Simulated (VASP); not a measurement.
Input of a VASP 6.6.1 run:

POSCAR

```
Cd2SeS
1.0
    0.0000000000      0.0000000000      6.7106280000
    4.1235010000      0.0000000000      0.0000000000
    0.0000000000      7.4755910000      0.0000000000
Cd S Se
4 2 2
Direct
    0.5068100000      0.5000000000      0.1616770000
    0.4871860000      0.0000000000      0.6418920000
    0.0067650000      0.0000000000      0.3079030000
    0.9872340000      0.5000000000      0.8276360000
    0.3812810000      0.0000000000      0.3195420000
    0.8813070000      0.5000000000      0.1499930000
    0.3767250000      0.5000000000      0.8304870000
    0.8766920000      0.0000000000      0.6390750000
```

Contents of INCAR.step1:

```
  PREC = Accurate
  ENCUT = 440
  ISMEAR = -1
  SIGMA = 0.05
  LREAL = False
  LASPH = True
  NELM = 120
  NBANDS = 46
  GGA = PE
  ALGO = Normal
  EDIFF = 1E-5
  LWAVE = True
  LCHARG = False
  GGA_COMPAT = False
```

Contents of INCAR.step2:

```
  PREC = Accurate
  ENCUT = 440
  EDIFF = 1E-6
  ISMEAR = -1
  SIGMA = 0.05
  LREAL = False
  LASPH = True
  NELM = 120
  ALGO = Normal
  ISIF = 2
  LWAVE = False
  LCHARG = True
  METAGGA = R2SCAN
  LMIXTAU = True
  LELF = True
  LVHAR = True
  NBANDS = 46
  ISTART = 1
  GGA_COMPAT = False
```

Contents of KPOINTS:

```
Automatic mesh
0
Gamma
  3 4 2
```

Potentials or basis: VASP PAW PBE potentials, release 64 (Cd, S, Se).

Launch:

```console
$ cat potpaw_PBE.64/Cd/POTCAR potpaw_PBE.64/S/POTCAR potpaw_PBE.64/Se/POTCAR > POTCAR
$ cp INCAR.step1 INCAR
$ mpirun -np 1 vasp_std > vasp.out
$ cp INCAR.step2 INCAR
$ mpirun -np 1 vasp_std > vasp.out
```

Problem. Predict the band gap on the k mesh.

Solution. 1.27 eV.

Problem. Predict the largest force.

Solution. 0.040 eV/Å.

Problem. What does it give for the pressure?

Solution. 2.9 GPa.

Stress tensor (GPa, compression positive):
```
3.38 0.00 0.00
0.00 1.86 0.00
0.00 0.00 3.53
```

Caveat: the k points lie up to 0.42 Å⁻¹ apart; the PAW data sets were made with another functional, which shifts forces and pressure a little.

Run time: the r2SCAN single point behind this (8 atoms in its input) took 10 min of wall time on one MPI rank of Intel Xeon 8259CL. The host was shared with other jobs.
